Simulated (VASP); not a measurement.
A run of VASP 6.6.1 is set up as follows.

POSCAR

```
ReAu2
1.0
    3.2170500000      0.0000000000      0.0000000000
   -1.6085250000      2.7860530000      0.0000000000
    0.0000000000      0.0000000000      5.2436810000
Au Re
2 1
Direct
    0.3333300000      0.6666700000      0.2610000000
    0.6666700000      0.3333300000      0.7960000000
    0.0000000000      0.0000000000      0.0280000000
```

INCAR.step1

```
SYSTEM = ReAu2
ALGO = Normal ; EDIFF = 1E-4
ENCUT = 520 ; GGA = PE
ISMEAR = -1 ; LASPH = .True.
LCHARG = .False. ; LREAL = .False.
LWAVE = .True. ; NBANDS = 22
NELM = 60 ; PREC = Accurate
SIGMA = 0.1
```

Contents of INCAR.step2:

```
SYSTEM = ReAu2
ALGO = Normal ; EDIFF = 1E-6
ENCUT = 520 ; ISIF = 2
ISMEAR = -1 ; ISTART = 1
LASPH = .True. ; LCHARG = .False.
LMIXTAU = .True. ; LREAL = .False.
LWAVE = .False. ; METAGGA = R2SCAN
NBANDS = 22 ; NELM = 60
PREC = Accurate ; SIGMA = 0.1
```

KPOINTS

```
k-points
0
Gamma
  8 8 5
  0 0 0
```

Potentials or basis: VASP PAW PBE potentials, release 64 (Au, Re).

Command:

```sh
$ cat potpaw_PBE.64/Au/POTCAR potpaw_PBE.64/Re/POTCAR > POTCAR
$ cp INCAR.step1 INCAR
$ mpirun -np 1 vasp_std > vasp.out
$ cp INCAR.step2 INCAR
$ mpirun -np 1 vasp_std > vasp.out
```

Q: What does it give for the band gap on the k mesh?

A: Zero (an odd number of electrons rules out a gap without spin polarisation).

Q: Predict the pressure.

A: 138.7 GPa.

Q: Predict the largest force.

A: 14.750 eV/Å.

Forces on the atoms (eV/Å):
```
Au    0.001   0.000  14.640
Au   -0.001   0.000 -14.750
Re    0.000   0.000   0.111
```

Caveat: the stress differs along the axes, from 121 to 148 GPa; the PAW data sets were made with another functional, which shifts forces and pressure a little; spin-orbit coupling is left out, which moves the levels of the heavy elements.

The r2SCAN single point behind this (3 atoms in its input) took 3.5 min of wall time on one MPI rank of AMD EPYC 9R45 (Zen 5). The host was shared, so the time is rough.
